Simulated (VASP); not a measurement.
# MgSe (F-43m) in VASP: settings compared

MgSe is run at these levels: revPBE, RPBE, PBE; tasks: single point.

All numbers are computed with VASP 6.6.1; they aren't measurements. Logs are shortened: lines on timing, memory, paths and dates and some standing lists are left out, and cuts for length are marked.

**1. The cell of the first run**

Symmetry: F-43m, No. 216, cubic system. The conventional cell has a = 5.938 Å, b = 5.938 Å, c = 5.938 Å, α = 90.00°, β = 90.00°, γ = 90.00°. Within 3.4 Å of Mg (site symmetry -43m) lie 4 Se at 2.57 Å. Within 3.4 Å of Se (site symmetry -43m) lie 4 Mg at 2.57 Å.

**2. Single point, revPBE, collinear spin, zero start**

INCAR

```
PREC     = Accurate       # precision mode
ENCUT    = 600            # plane-wave cutoff, eV
EDIFF    = 1E-6           # SCF threshold, eV
ISMEAR   = 0              # smearing method
SIGMA    = 0.1            # smearing width, eV
LREAL    = F              # projectors in reciprocal space
LASPH    = T              # aspherical terms in the spheres
NELM     = 200            # most SCF steps
ALGO     = Normal         # electronic algorithm
ISIF     = 2              # what is computed and relaxed
LWAVE    = F              # write WAVECAR
LCHARG   = F              # write CHGCAR
ISPIN    = 2              # spin polarisation
MAGMOM   = 0 0            # initial moments
LORBIT   = 11             # projections on sites
GGA      = RE             # functional
NBANDS   = 15             # bands
GGA_COMPAT= F
```

KPOINTS

```
regular mesh
0
Gamma
  3 3 3
```

POSCAR

```
MgSe
1.0
    0.0000000000      2.9689276942      2.9689276942
    2.9689276942      0.0000000000      2.9689276942
    2.9689276942      2.9689276942      0.0000000000
Mg Se
1 1
Direct
    0.0000000000      0.0000000000      0.0000000000
    0.2500000000      0.2500000000      0.2500000000
```

Potentials or basis: VASP PAW PBE potentials, release 64 (Mg, Se).

Launch:

```console
$ cat potpaw_PBE.64/Mg/POTCAR potpaw_PBE.64/Se/POTCAR > POTCAR
$ mpirun -np 1 vasp_std > vasp.out
```

OUTCAR:

```text
PREC = Accurate
   ENCUT = 600
   EDIFF = 1E-6
   ISMEAR = 0
   LREAL = F
   LASPH = T
   NELM = 200
   ISIF = 2
   ISPIN = 2
   LORBIT = 11
   GGA = RE

 ion  position               nearest neighbor table
   1  0.000  0.000  0.000-   2 2.57   2 2.57   2 2.57   2 2.57
   2  0.250  0.250  0.250-   1 2.57   1 2.57   1 2.57   1 2.57

  LATTYP: Found a face centered cubic cell.
 ALAT       =     5.9378553884

  Lattice vectors:

 A1 = (   0.0000000000,   2.9689276942,   2.9689276942)
 A2 = (   2.9689276942,   0.0000000000,   2.9689276942)
 A3 = (   2.9689276942,   2.9689276942,   0.0000000000)

Analysis of symmetry for initial positions (statically):
=====================================================================
 Subroutine PRICEL returns:
 Original cell was already a primitive cell.

 Routine SETGRP: Setting up the symmetry group for a
 face centered cubic supercell.

 Subroutine GETGRP returns: Found 24 space group operations
 (whereof 24 operations were pure point group operations)
 out of a pool of 48 trial point group operations.

The static configuration has the point symmetry T_d .

Analysis of symmetry for dynamics (positions and initial velocities):
=====================================================================
 Subroutine PRICEL returns:
 Original cell was already a primitive cell.

 Routine SETGRP: Setting up the symmetry group for a
 face centered cubic supercell.

 Subroutine GETGRP returns: Found 24 space group operations
 (whereof 24 operations were pure point group operations)
 out of a pool of 48 trial point group operations.

The dynamic configuration has the point symmetry T_d .

Analysis of structural, dynamic, and magnetic symmetry:
=====================================================================
 Subroutine PRICEL returns:
 Original cell was already a primitive cell.

 Routine SETGRP: Setting up the symmetry group for a
 face centered cubic supercell.

 Subroutine GETGRP returns: Found 24 space group operations
 (whereof 24 operations were pure point group operations)
 out of a pool of 48 trial point group operations.

The overall configuration has the point symmetry T_d .

 Subroutine INISYM returns: Found 24 space group operations
 (whereof 24 operations are pure point group operations),
 and found     1 'primitive' translations

----------------------------------------------------------------------------------------

                                     Primitive cell

  volume of cell :      52.3394

  direct lattice vectors                    reciprocal lattice vectors
     0.000000000  2.968927694  2.968927694    -0.168410972  0.168410972  0.168410972
     2.968927694  0.000000000  2.968927694     0.168410972 -0.168410972  0.168410972
     2.968927694  2.968927694  0.000000000     0.168410972  0.168410972 -0.168410972

  length of vectors
     4.198697811  4.198697811  4.198697811     0.291696361  0.291696361  0.291696361

  position of ions in fractional coordinates (direct lattice)
     0.000000000  0.000000000  0.000000000
     0.250000000  0.250000000  0.250000000

  ion indices of the primitive-cell ions
   primitive index   ion index
                 1           1
                 2           2

----------------------------------------------------------------------------------------

 KPOINTS: regular mesh

Automatic generation of k-mesh.
 Grid dimensions read from file:
 generate k-points for:    3    3    3

 Generating k-lattice:

  Cartesian coordinates                     Fractional coordinates (reciprocal lattice)
    -0.056136991  0.056136991  0.056136991     0.333333333  0.000000000  0.000000000
     0.056136991 -0.056136991  0.056136991     0.000000000  0.333333333  0.000000000
     0.056136991  0.056136991 -0.056136991     0.000000000  0.000000000  0.333333333

  Length of vectors
     0.097232120  0.097232120  0.097232120

  Shift w.r.t. Gamma in fractional coordinates (k-lattice)
     0.000000000  0.000000000  0.000000000

 Subroutine IBZKPT returns following result:
 ===========================================

 Found      4 irreducible k-points:

[... 18 lines left out ...]
   ISPIN  =      2    spin polarized calculation?
   LNONCOLLINEAR =      F non collinear calculations
   LSORBIT =      F    spin-orbit coupling
   LASPH  =      T    aspherical Exc in radial PAW
   ENCUT  =  600.0 eV  44.10 Ry    6.64 a.u.   8.39  8.39  8.39*2*pi/ulx,y,z
   NELM   =    200;   NELMIN=  2; NELMDL= -5     # of ELM steps
   EDIFF  = 0.1E-05   stopping-criterion for ELM
   LREAL  =      F    real-space projection
   EDIFFG = 0.1E-04   stopping-criterion for IOM
   NSW    =      0    number of steps for IOM
   IBRION =     -1    ionic relax: 0-MD 1-quasi-New 2-CG
   NFREE  =      0    steps in history (QN), initial steepest desc. (CG)
   ISIF   =      2    stress and relaxation
   ISYM   =      2    0-nonsym 1-usesym 2-fastsym
   POTIM  = 0.5000    time-step for ionic-motion
   TEBEG  =    0.0;   TEEND  =   0.0 temperature during run
   PSTRESS=    0.0 pullay stress
   NELECT =       8.0000    total number of electrons
   NUPDOWN=      -1.0000    fix difference up-down
   EMIN   =  10.00;   EMAX   =-10.00  energy-range for DOS
   EFERMI =   0.00;   METHOD = LEGACY
   ISMEAR =     0;   SIGMA  =   0.10  broadening in eV -4-tet -1-fermi 0-gaus
   EFERMI_NEDOS =   21; number of points for ismear=-14 and -15
   IALGO  =     38    algorithm
   IMIX   =      4    mixing-type and parameters
     AMIX     =   0.40;   BMIX     =  1.00
     AMIX_MAG =   1.60;   BMIX_MAG =  1.00
  volume/ion in A,a.u.               =      26.17       176.60
  Fermi-wavevector in a.u.,A,eV,Ry     =   0.875310  1.654096 10.424342  0.766168
  Thomas-Fermi vector in A             =   1.994963
   LORBIT       =     11    0 simple, 1 ext, 2 COOP (PROOUT), +10 PAW based schemes
   GGA     = RE    functional components
   LHFCALC =     F    Hartree Fock is set to
   AEXX    =    0.0000 exact exchange contribution
   IVDW    =     0    specifies the selected vdW correction
   LEPSILON=     F    determine dielectric tensor
   LRPA    =     F    only Hartree local field effects (RPA)
 spin polarized calculation
 Gauss-broadening in eV      SIGMA  =   0.10
  energy-cutoff  :      600.00
  volume of cell :       52.34
 maximum number of plane-waves:      1807
 NGX is ok and might be reduce to    36
   NGX = 17   NGY = 17   NGZ = 17

 number of electron       8.0000000 magnetization       0.0000000

 number of electron       8.0000000 magnetization      -0.0000000

 Free energy of the ion-electron system (eV)
  ---------------------------------------------------
  ext. energy  EPLUGINS =         0.00000000
  ---------------------------------------------------
  free energy    TOTEN  =        -6.96850734 eV

  energy without entropy =       -6.96850734  energy(sigma->0) =       -6.96850734

 E-fermi :   1.3158     XC(G=0):  -8.0098

 val. band max:        0.8372399739   @ k =   0.0000   0.0000   0.0000
 cond. band min:       3.6385270212   @ k =   0.0000   0.0000   0.0000
 fundamental gap:      2.8012870473
 Fermi energy:         1.3157851665

 spin component 1

 k-point     1 :       0.0000    0.0000    0.0000
  band No.  band energies     occupation
      1     -10.7323      1.00000
      2       0.8372      1.00000
      3       0.8372      1.00000
      4       0.8372      1.00000
      5       3.6385      0.00000
      6       7.9950      0.00000
      7       7.9950      0.00000
      8       7.9950      0.00000
      9      11.1211      0.00000
     10      11.1211      0.00000
     11      12.7201      0.00000
     12      13.4848      0.00000
     13      13.4848      0.00000
     14      13.4848      0.00000
[... 40 lines left out ...]
      1     -10.0262      1.00000
      2      -1.7131      1.00000
      3      -1.1903      1.00000
      4       0.1107      1.00000
      5       5.6361      0.00000
      6       7.8370      0.00000
      7       9.3504      0.00000
      8       9.7001      0.00000
      9      10.6445      0.00000
     10      11.4307      0.00000
     11      16.1405      0.00000
     12      16.2914      0.00000
     13      17.1037      0.00000
     14      18.1442      0.00000
     15      18.4125      0.00000
 Fermi energy:         1.3157851665

 spin component 2

 k-point     1 :       0.0000    0.0000    0.0000
  band No.  band energies     occupation
      1     -10.7323      1.00000
      2       0.8372      1.00000
      3       0.8372      1.00000
      4       0.8372      1.00000
      5       3.6385      0.00000
      6       7.9950      0.00000
      7       7.9950      0.00000
      8       7.9950      0.00000
      9      11.1211      0.00000
     10      11.1211      0.00000
     11      12.7201      0.00000
     12      13.4848      0.00000
     13      13.4848      0.00000
     14      13.4848      0.00000
[... 41 lines left out ...]
      2      -1.7131      1.00000
      3      -1.1903      1.00000
      4       0.1107      1.00000
      5       5.6362      0.00000
      6       7.8370      0.00000
      7       9.3504      0.00000
      8       9.7001      0.00000
      9      10.6445      0.00000
     10      11.4307      0.00000
     11      16.1406      0.00000
     12      16.2914      0.00000
     13      17.1037      0.00000
     14      18.1443      0.00000
     15      18.4125      0.00000

------------------------ aborting loop because EDIFF is reached ----------------------------------------

  FORCE on cell =-STRESS in cart. coord.  units (eV):
  Direction    XX          YY          ZZ          XY          YZ          ZX
  --------------------------------------------------------------------------------------
  -------------------------------------------------------------------------------------
  Total        0.9801721      0.9801721      0.9801721     -0.0000000      0.0000000      0.0000000
  in kB       30.0043391     30.0043391     30.0043391     -0.0000000      0.0000000      0.0000000
  external PRESSURE =      30.0043391 kB  Pullay stress =       0.0000000 kB

 VOLUME and BASIS-vectors are now :
 -----------------------------------------------------------------------------
  energy-cutoff  :      600.00
  volume of cell :       52.34
      direct lattice vectors                 reciprocal lattice vectors
     0.000000000  2.968927694  2.968927694    -0.168410972  0.168410972  0.168410972
     2.968927694  0.000000000  2.968927694     0.168410972 -0.168410972  0.168410972
     2.968927694  2.968927694  0.000000000     0.168410972  0.168410972 -0.168410972

 POSITION                                       TOTAL-FORCE (eV/Angst)
 -----------------------------------------------------------------------------------
      0.00000      0.00000      0.00000         0.000000      0.000000      0.000000
      1.48446      1.48446      1.48446        -0.000000     -0.000000     -0.000000
 -----------------------------------------------------------------------------------
    total drift:                                0.000000      0.000000      0.000000

  FREE ENERGIE OF THE ION-ELECTRON SYSTEM (eV)
  ---------------------------------------------------
  free  energy   TOTEN  =        -6.9685073381 eV

  energy  without entropy=       -6.9685073381  energy(sigma->0) =       -6.96850734

 total charge

# of ion       s       p       d       tot
------------------------------------------
    1        0.160   0.137   0.033   0.330
    2        1.418   2.548   0.007   3.974
--------------------------------------------------
tot          1.578   2.686   0.040   4.304

 magnetization (x)

# of ion       s       p       d       tot
------------------------------------------
    1       -0.000   0.000   0.000   0.000
    2        0.000  -0.000  -0.000  -0.000
--------------------------------------------------
tot         -0.000  -0.000   0.000  -0.000
```

Wall time 17 s (1 thread of AMD EPYC 7R13 (Zen 3), shared host); peak memory 0.2 GiB.

What came out:

* Free energy: -6.9685 eV
* Pressure: 3.0 GPa
* Band gap on the k mesh: 2.80 eV, direct
* Net moment: 0.00 μB per cell
* Valence electrons inside the program's atomic spheres: Mg 0.33; Se 3.97

Caveat: the k points lie up to 0.61 Å⁻¹ apart; the PAW data sets were made with another functional, which shifts forces and pressure a little.

(Continued in part 2 of 2.)
